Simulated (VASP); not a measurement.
Write the native input for VASP 6.6.1 that does the following.

```yaml
Task: single point
Functional: PBE
Dispersion: D4
Potentials_or_basis: VASP PAW PBE potentials, release 64 (Y_sv)
Cutoff: 500 eV
k_mesh: 6 × 6 × 4
Occupations: gaussian, width 0.1 eV
Spin: no spin polarisation
Dipole_correction: no
Further_INCAR_settings: ALGO = Normal; EDIFF = 1e-06; NBANDS = 18
```

The structure of Y lies in POSCAR:

```
Y
1.0
    3.6000000000      0.0000000000      0.0000000000
   -1.8000000000      3.1176915000      0.0000000000
    0.0000000000      0.0000000000      5.6200000000
Y
2
Direct
    0.3333333000      0.6666667000      0.2500000000
    0.6666667000      0.3333333000      0.7500000000
```

One way to write it, as run:

INCAR

```
  ALGO = Normal
  EDIFF = 1E-6
  ENCUT = 500
  GGA = PE
  GGA_COMPAT = F
  ISIF = 2
  ISMEAR = 0
  IVDW = 13
  LASPH = T
  LCHARG = T
  LELF = T
  LREAL = F
  LVHAR = T
  LWAVE = F
  NBANDS = 18
  NELM = 120
  PREC = Accurate
  SIGMA = 0.1
```

KPOINTS

```
k-points
0
Gamma
  6 6 4
```

Potentials or basis: VASP PAW PBE potentials, release 64 (Y_sv).

The run is started by

```console
$ cat potpaw_PBE.64/Y_sv/POTCAR > POTCAR
$ mpirun -np 1 vasp_std > vasp.out
```

Results of the run:

```yaml
Pressure: 0.6 GPa
Band_gap_on_the_k_mesh: zero (bands 11 and 12 overlap by 1.50 eV)
Dispersion_energy_per_atom: -0.250 eV
```

It took 53 s on 1 thread of Intel Xeon 8481C (shared host), peak memory 0.19 GiB.
